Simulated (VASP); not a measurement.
## Al3BP4: relaxation of cell and atoms with PBE

Al3BP4:

```
CELL_PARAMETERS angstrom
5.17507 0.00000 0.00000
0.00000 5.17507 0.00000
0.00000 0.00000 5.17507
ATOMIC_POSITIONS crystal
Al 0.50000 0.00000 0.00000
Al 0.00000 0.50000 0.00000
Al 0.00000 0.00000 0.50000
B 0.00000 0.00000 0.00000
P 0.00000 0.50000 0.50000
P 0.50000 0.00000 0.50000
P 0.50000 0.50000 0.00000
P 0.50000 0.50000 0.50000
```

The cell was generated, and may not be a known phase.

```json
{
  "Program": "VASP 6.6.1",
  "Task": "relaxation of cell and atoms",
  "Functional": "PBE",
  "Potentials or basis": "VASP PAW PBE potentials, release 64 (Al, B, P)",
  "Cutoff": "500 eV",
  "k mesh": "3 × 3 × 3",
  "Occupations": "gaussian, width 0.2 eV",
  "Spin": "no spin polarisation",
  "Dipole correction": "no",
  "Further INCAR settings": "ALGO = Normal; EDIFF = 1e-07; IBRION = 2; EDIFFG = -0.08; NSW = 36; ISIF = 3"
}
```

```
Relaxed volume                        : 15.09 Å³/atom
Relaxed cell                          : a = 4.942 Å, b = 4.942 Å, c = 4.942 Å, α = 90.00°, β = 90.00°, γ = 90.00°
Space group after relaxing (to 0.1 Å) : Pm-3m (No. 221)
Energy gained by relaxing             : 87.2 meV/atom
Ionic steps                           : 3
Pressure after relaxing               : 0.0 GPa
Band gap on the k mesh                : zero (bands 16 and 17 overlap by 0.68 eV)
```

Step by step:
```tsv
step	energy change (eV)	largest force (eV/Å)	pressure (GPa)	volume (Å³)
1	0.0000	0.0000	-11.09	138.60
2	-0.6273	0.0000	4.81	115.91
3	-0.6974	0.0000	0.04	120.71
```

Final structure:
```
CELL_PARAMETERS angstrom
4.94215 0.00000 0.00000
0.00000 4.94215 0.00000
0.00000 0.00000 4.94215
ATOMIC_POSITIONS crystal
Al 0.50000 0.00000 0.00000
Al 0.00000 0.50000 0.00000
Al 0.00000 0.00000 0.50000
B 0.00000 0.00000 0.00000
P 0.00000 0.50000 0.50000
P 0.50000 0.00000 0.50000
P 0.50000 0.50000 0.00000
P 0.50000 0.50000 0.50000
```

Levels at points of the mesh, in eV from the Fermi level:
| k point | band 13 | band 14 | band 15 | band 16 | band 17 | band 18 | band 19 | band 20 |
| --- | --- | --- | --- | --- | --- | --- | --- | --- |
| (0.00, 0.00, 0.00) | -3.43 | -3.43 | -1.37 | -1.37 | 0.52 | 0.52 | 0.52 | 1.57 |

Wall time 44 s on 1 thread of Intel Xeon 8481C, with other jobs on the host, peak memory 0.24 GiB.

Caveat: the k points lie up to 0.42 Å⁻¹ apart in the final cell, too coarse for converged energies and pressures of a metal; semilocal functionals underestimate gaps, and a narrow one can read as zero.
